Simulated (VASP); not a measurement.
Wanted: the native input for a VASP 6.6.1 run.

```yaml
Task: single point
Functional: PBEsol
Potentials_or_basis: VASP PAW PBE potentials, release 64 (Sn_d, Se)
Cutoff: 500 eV
k_mesh: 10 × 10 × 6
Occupations: gaussian, width 0.05 eV
Spin: no spin polarisation
Dipole_correction: no
Further_INCAR_settings: ALGO = Normal; EDIFF = 1e-06; NBANDS = 20
```

The structure of SnSe2 lies in POSCAR:

```
SnSe2
1.0
    3.8087387106      0.0000000000      0.0000000000
   -1.9043693554      3.2984644798      0.0000000000
    0.0000000000      0.0000000000      6.1442860333
Sn Se
1 2
Direct
    0.0000000000      0.0000000000      0.0000000000
    0.3333333333      0.6666666667      0.2520000000
    0.6666666667      0.3333333333      0.7480000000
```

One way to write it, as run:

INCAR

```
SYSTEM = SnSe2
  PREC = Accurate
  ENCUT = 500
  EDIFF = 1E-6
  ISMEAR = 0
  SIGMA = 0.05
  LREAL = .FALSE.
  LASPH = .TRUE.
  NELM = 120
  ALGO = Normal
  ISIF = 2
  LWAVE = .FALSE.
  LCHARG = .FALSE.
  GGA = PS
  NBANDS = 20
  GGA_COMPAT = .FALSE.
```

KPOINTS

```
regular mesh
0
G
  10 10 6
  0 0 0
```

Potentials or basis: VASP PAW PBE potentials, release 64 (Sn_d, Se).

Command:

```bash
$ cat potpaw_PBE.64/Sn_d/POTCAR potpaw_PBE.64/Se/POTCAR > POTCAR
$ mpirun -np 1 vasp_std > vasp.out
```

It gave:

| Quantity | Value |
| --- | --- |
| Pressure | 1.9 GPa |
| Largest force | 0.422 eV/Å |
| Band gap on the k mesh | 0.62 eV (least direct gap 1.02 eV) |

Caveat: semilocal functionals underestimate gaps, and a narrow one can read as zero; the PAW data sets were made with another functional, which shifts forces and pressure a little; spin-orbit coupling is left out, which moves the levels of the heavy elements; this functional lacks dispersion, which binds layers or chains, so the pressure and a relaxed spacing across them are unreliable.

Wall time 89 s on 1 thread of Intel(R) Xeon(R) Platinum 8259CL CPU @ 2.50GHz (Skylake/Cascade Lake), on a shared host, peak memory 0.25 GiB.
